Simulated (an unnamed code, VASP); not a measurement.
# CrTeS: VASP beside the unnamed code

POSCAR

```
CrTeS
1.0
    3.3224311609      0.0000000000      0.0000000000
   -1.6612155804      2.8773097877      0.0000000000
    0.0000000000      0.0000000000     30.0820667296
Cr S Te
1 1 1
Direct
    0.0000000000      0.0000000000      0.3062763531
    0.3333333333      0.6666666667      0.3468051693
    0.6666666667      0.3333333333      0.2444631923
```

Contents of INCAR.step1:

```
PREC = Accurate
ENCUT = 440
ISMEAR = -1
SIGMA = 0.02
LREAL = F
LASPH = T
NELM = 120
LDIPOL = T
IDIPOL = 3
DIPOL = 0.5 0.5 0.299
NBANDS = 19
GGA = PE
ALGO = Normal
EDIFF = 1E-5
LWAVE = T
LCHARG = F
GGA_COMPAT = F
NELMDL = -8
```

File INCAR.step2:

```
PREC = Accurate
ENCUT = 440
EDIFF = 1E-6
ISMEAR = -1
SIGMA = 0.02
LREAL = F
LASPH = T
NELM = 120
ALGO = Normal
ISIF = 2
LWAVE = F
LCHARG = F
LDIPOL = T
IDIPOL = 3
DIPOL = 0.5 0.5 0.299
METAGGA = R2SCAN
LMIXTAU = T
NBANDS = 19
ISTART = 1
GGA_COMPAT = F
```

The input KPOINTS:

```
Automatic mesh
0
Gamma
  6 6 1
```

Input for the unnamed code:

```yaml
crystal:
  lattice:
    - [3.3224311609, 0.0, 0.0]
    - [-1.6612155804, 2.8773097877, 0.0]
    - [0.0, 0.0, 30.0820667296]
  atoms:
    - { symbol: Cr, position: [0.0, 0.0, 0.3062763531] }
    - { symbol: S, position: [0.3333333333, 0.6666666667, 0.3468051693] }
    - { symbol: Te, position: [0.6666666667, 0.3333333333, 0.2444631923] }
  periodic: [true, true, false]
kpoints:
  mp_grid: { grid: [6, 6, 1] }
hamiltonian:
  xc: r2scan
scf:
  occupations: { method: fermi_dirac, width: 0.02 }
  n_extra_bands: 4
output:
  forces: true
  stress: true
  eigenvalues: true
```

Alike in both runs: task single point; functional r2SCAN; k mesh 6 × 6 × 1; occupations fermi-dirac, width 0.02 eV; no spin polarisation.

|  | VASP | unnamed code |
| --- | --- | --- |
| version | VASP 6.6.1 | unnamed code |
| potentials or method | VASP PAW PBE potentials, release 64 (Cr_pv, S, Te) | plane waves, PAW |
| plane-wave cutoff (eV) | 440 | 500 |
| valence electrons in the cell | 24 | 36 |

```tsv
	VASP	unnamed code	unnamed code less VASP
rms of the force components (eV/Å)	0.054	0.056	+0.0023
```

VASP's potentials were made for PBE, not for r2SCAN. Atom by atom the forces differ by 0.006 eV/Å (rms over components). VASP's potentials hold 24 valence electrons a cell and the unnamed code's 36, so a difference there can come from the potentials and not from the codes.

The k mesh is coarse, so the values compare programs but aren't converged. Spin-orbit coupling is off throughout.

Run times:

|  | VASP | unnamed code |
| --- | --- | --- |
| wall time | not given | 8.2 s |
| run on | 1 core | 4 threads |
| processor | Intel Xeon 8259CL | Arm Neoverse N1 |
| launch command | `mpirun -np 1 vasp_std > vasp.out` | `dft run input.yaml --threads 4 --pin off --max-ram 4608MiB --backend cpu --events-out ev --progress --plain --runs-dir out` |

Each time is that of a single run on a host shared with other jobs, which can slow it. A run may also have computed things that aren't shown. The unnamed code was a development build.
